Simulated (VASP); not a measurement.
# Mn (Fd-3m) in VASP: notebook, part 2 of 2

VASP 6.6.1. Earlier steps stand in the parts before.

## (4) Single point, r2SCAN, collinear spin, antiferromagnetic start

This run uses another cell than the first one, of 21.19 Å³/atom.

Input file POSCAR:

```
Mn
1.0
    0.0000000000      2.7672943811      2.7672943811
    2.7672943811      0.0000000000      2.7672943811
    2.7672943811      2.7672943811      0.0000000000
Mn
2
Direct
    0.1250000000      0.1250000000      0.1250000000
    0.8750000000      0.8750000000      0.8750000000
```

Input file INCAR.step1:

```
PREC = Accurate
ENCUT = 550
ISMEAR = -1
SIGMA = 0.1
LREAL = F
LASPH = T
NELM = 200
ISPIN = 2
MAGMOM = 3.544 -3.544
LMAXMIX = 4
NBANDS = 24
GGA = PE
ALGO = Normal
EDIFF = 1E-5
LWAVE = T
LCHARG = F
GGA_COMPAT = F
```

Input file INCAR.step2:

```
PREC = Accurate
ENCUT = 550
EDIFF = 1E-6
ISMEAR = -1
SIGMA = 0.1
LREAL = F
LASPH = T
NELM = 200
ALGO = Normal
ISIF = 2
LWAVE = F
LCHARG = F
ISPIN = 2
MAGMOM = 3.544 -3.544
LORBIT = 11
LMAXMIX = 4
METAGGA = R2SCAN
LMIXTAU = T
NBANDS = 24
ISTART = 1
GGA_COMPAT = F
```

Input file KPOINTS:

```
Automatic mesh
0
Gamma
  5 5 5
```

Potentials or basis: VASP PAW PBE potentials, release 64 (Mn_pv).

On the command line:

```
> cat potpaw_PBE.64/Mn_pv/POTCAR > POTCAR
> cp INCAR.step1 INCAR
> mpirun -np 1 vasp_std > vasp.out
> cp INCAR.step2 INCAR
> mpirun -np 1 vasp_std > vasp.out
```

OUTCAR:

```text
PREC = Accurate
   ENCUT = 550
   EDIFF = 1E-6
   ISMEAR = -1
   LREAL = F
   LASPH = T
   NELM = 200
   ISIF = 2
   ISPIN = 2
   LORBIT = 11
   METAGGA = R2SCAN
   ISTART = 1

 ion  position               nearest neighbor table
   1  0.125  0.125  0.125-   2 2.40   2 2.40   2 2.40   2 2.40
   2  0.875  0.875  0.875-   1 2.40   1 2.40   1 2.40   1 2.40

  LATTYP: Found a face centered cubic cell.
 ALAT       =     5.5345887622

  Lattice vectors:

 A1 = (   0.0000000000,   2.7672943811,   2.7672943811)
 A2 = (   2.7672943811,   0.0000000000,   2.7672943811)
 A3 = (   2.7672943811,   2.7672943811,   0.0000000000)

Analysis of symmetry for initial positions (statically):
=====================================================================
 Subroutine PRICEL returns:
 Original cell was already a primitive cell.

 Routine SETGRP: Setting up the symmetry group for a
 face centered cubic supercell.

 Subroutine GETGRP returns: Found 48 space group operations
 (whereof 12 operations were pure point group operations)
 out of a pool of 48 trial point group operations.

The static configuration has the point symmetry D_3d.
 The point group associated with its full space group is O_h .

Analysis of symmetry for dynamics (positions and initial velocities):
=====================================================================
 Subroutine PRICEL returns:
 Original cell was already a primitive cell.

 Routine SETGRP: Setting up the symmetry group for a
 face centered cubic supercell.

 Subroutine GETGRP returns: Found 48 space group operations
 (whereof 12 operations were pure point group operations)
 out of a pool of 48 trial point group operations.

The dynamic configuration has the point symmetry D_3d.
 The point group associated with its full space group is O_h .

[... 137 lines left out ...]

 number of electron      25.9999995 magnetization      -0.0000000

 Free energy of the ion-electron system (eV)
  ---------------------------------------------------
  ext. energy  EPLUGINS =         0.00000000
  ---------------------------------------------------
  free energy    TOTEN  =       -27.16697056 eV

  energy without entropy =      -27.12057160  energy(sigma->0) =      -27.14377108

 E-fermi :   4.4582     XC(G=0): -10.8204

 val. band max:        4.3550321325   @ k =   0.2000   0.2000   0.0000
 cond. band min:       4.6727955119   @ k =  -0.4000   0.4000   0.2000
 fundamental gap:      0.3177633794
 Fermi energy:         4.4582010258

 spin component 1

 k-point     1 :       0.0000    0.0000    0.0000
  band No.  band energies     occupation
      1     -48.4624      1.00000
      2     -48.4624      1.00000
      3     -48.4624      1.00000
      4     -43.4435      1.00000
      5     -43.4435      1.00000
      6     -43.4435      1.00000
[... 259 lines left out ...]
     23      17.7116      0.00000
     24      20.6398      0.00000
 Fermi energy:         4.4582010258

 spin component 2

 k-point     1 :       0.0000    0.0000    0.0000
  band No.  band energies     occupation
      1     -48.4624      1.00000
      2     -48.4624      1.00000
      3     -48.4624      1.00000
      4     -43.4435      1.00000
      5     -43.4435      1.00000
      6     -43.4435      1.00000
[... 259 lines left out ...]
     23      17.7117      0.00000
     24      20.6398      0.00000

------------------------ aborting loop because EDIFF is reached ----------------------------------------

  FORCE on cell =-STRESS in cart. coord.  units (eV):
  Direction    XX          YY          ZZ          XY          YZ          ZX
  --------------------------------------------------------------------------------------
  -------------------------------------------------------------------------------------
  Total        0.0292300      0.0292300      0.0292300     -0.0000000     -0.0000000      0.0000000
  in kB        1.1049526      1.1049526      1.1049526     -0.0000000     -0.0000000      0.0000000
  external PRESSURE =       1.1049526 kB  Pullay stress =       0.0000000 kB

 VOLUME and BASIS-vectors are now :
 -----------------------------------------------------------------------------
  energy-cutoff  :      550.00
  volume of cell :       42.38
      direct lattice vectors                 reciprocal lattice vectors
     0.000000000  2.767294381  2.767294381    -0.180681898  0.180681898  0.180681898
     2.767294381  0.000000000  2.767294381     0.180681898 -0.180681898  0.180681898
     2.767294381  2.767294381  0.000000000     0.180681898  0.180681898 -0.180681898

 POSITION                                       TOTAL-FORCE (eV/Angst)
 -----------------------------------------------------------------------------------
      0.69182      0.69182      0.69182         0.000000      0.000000      0.000000
      4.84277      4.84277      4.84277        -0.000000     -0.000000     -0.000000
 -----------------------------------------------------------------------------------
    total drift:                               -0.000000      0.000000      0.000000

  FREE ENERGIE OF THE ION-ELECTRON SYSTEM (eV)
  ---------------------------------------------------
  free  energy   TOTEN  =       -27.1669705551 eV

  energy  without entropy=      -27.1205716011  energy(sigma->0) =      -27.14377108

 total charge

# of ion       s       p       d       tot
------------------------------------------
    1        0.470   6.194   4.945  11.609
    2        0.470   6.194   4.945  11.609
--------------------------------------------------
tot          0.939  12.387   9.890  23.217

 magnetization (x)

# of ion       s       p       d       tot
------------------------------------------
    1        0.114   0.011   3.573   3.698
    2       -0.114  -0.011  -3.573  -3.698
--------------------------------------------------
tot          0.000   0.000   0.000   0.000
```

OUTCAR.step1:

```text
PREC = Accurate
   ENCUT = 550
   ISMEAR = -1
   LREAL = F
   LASPH = T
   NELM = 200
[... 767 lines left out ...]
 -----------------------------------------------------------------------------------
      0.69182      0.69182      0.69182        -0.000000     -0.000000     -0.000000
      4.84277      4.84277      4.84277         0.000000      0.000000      0.000000
 -----------------------------------------------------------------------------------
    total drift:                               -0.000000      0.000000      0.000000

  FREE ENERGIE OF THE ION-ELECTRON SYSTEM (eV)
  ---------------------------------------------------
  free  energy   TOTEN  =       -15.2342721499 eV

  energy  without entropy=      -15.1821355892  energy(sigma->0) =      -15.20820387
```

Wall time 2 min (1 thread of Intel Xeon 8481C, shared host); peak memory 0.2 GiB.

Results:

| Property | Result |
| --- | --- |
| Free energy | -27.1670 eV |
| Pressure | 0.1 GPa |
| Band gap on the k mesh | zero (filled and empty bands overlap) |
| Net moment | 0.00 μB per cell |
| Site moments | Mn +3.70, -3.70 μB |
| Valence electrons inside the program's atomic spheres | Mn 11.61 |

Caveat: the k points lie up to 0.39 Å⁻¹ apart; the antiferromagnetic order is the one typed at the start, and another may lie lower; the PAW data sets were made with another functional, which shifts forces and pressure a little.

## (5) The runs side by side

| potentials or basis | spin | cell | k mesh | cutoff (eV) | gap on the mesh (eV) | pressure (GPa) |
| --- | --- | --- | --- | --- | --- | --- |
| VASP PAW PBE potentials, release 64 (Mn_sv) | off | a = 3.317 Å, angles 60.0°, 2 atoms | 13 × 13 × 13 | 750 | none | 26.4 |
| VASP PAW PBE potentials, release 64 (Mn_sv) | off | a = 3.366 Å, angles 60.0°, 2 atoms | 13 × 13 × 13 | 750 | none | 15.7 |
| VASP PAW PBE potentials, release 64 (Mn_pv) | collinear, antiferromagnetic start | a = 3.914 Å, angles 60.0°, 2 atoms | 5 × 5 × 5 | 550 | none | 0.1 |

Alike in all rows: task single point; level r2SCAN; smearing fermi-dirac 0.1 eV.

Caveats: some runs use coarse meshes; the PAW data sets were made with another functional, which shifts forces and pressure a little; atoms lie so close that the PAW spheres overlap strongly, which falsifies energies and pressures (at least some runs); the cell stands under pressure (at least some runs); the antiferromagnetic order is the one typed at the start, and another may lie lower (at least some runs).

Absolute energies hang on the potentials; compare differences alone.

The gap in the log of VASP goes by the Fermi energy; the results here count the filled bands.